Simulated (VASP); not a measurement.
Crystal: CdF2.

```
CELL_PARAMETERS angstrom
0.00000 2.69400 2.69400
2.69400 0.00000 2.69400
2.69400 2.69400 0.00000
ATOMIC_POSITIONS crystal
Cd 0.00000 0.00000 0.00000
F 0.75000 0.75000 0.75000
F 0.25000 0.25000 0.25000
```

Program: VASP 6.6.1. Alike in all runs: task single point; potentials or basis VASP PAW PBE potentials, release 64 (Cd, F); no spin polarisation; cell as given.

Q: Order these runs on this cell by their band gap on the k mesh, lowest first.
A. level PBE-based screened hybrid with 25 % exact exchange; k mesh 5 × 5 × 5; cutoff (eV) 520; smearing fermi-dirac 0.05 eV; grid for exact exchange (PRECFOCK) Normal; share of exact exchange 0.25; screening parameter 0.3 1/Å
B. level PBE; k mesh 9 × 9 × 9; cutoff (eV) 600; smearing gaussian 0.017 eV
C. level r2SCAN-based global hybrid with 15 % exact exchange; k mesh 5 × 5 × 5; cutoff (eV) 520; smearing fermi-dirac 0.05 eV; grid for exact exchange (PRECFOCK) Normal; share of exact exchange 0.15

A: B (3.10 eV), A (4.98 eV), C (5.40 eV).

Caveats: an odd mesh through Γ misses points on the zone boundary, where band edges can lie.

Cost: 3 timed runs behind this (inputs of 3 atoms) took 34 s to 42 min of wall time each, on one MPI rank of various AMD EPYC and Intel Xeon processors. Among them: PBE single point, 34 s. Launch command: `mpirun -np 1 vasp_std > vasp.out`. The hosts were shared with other jobs.
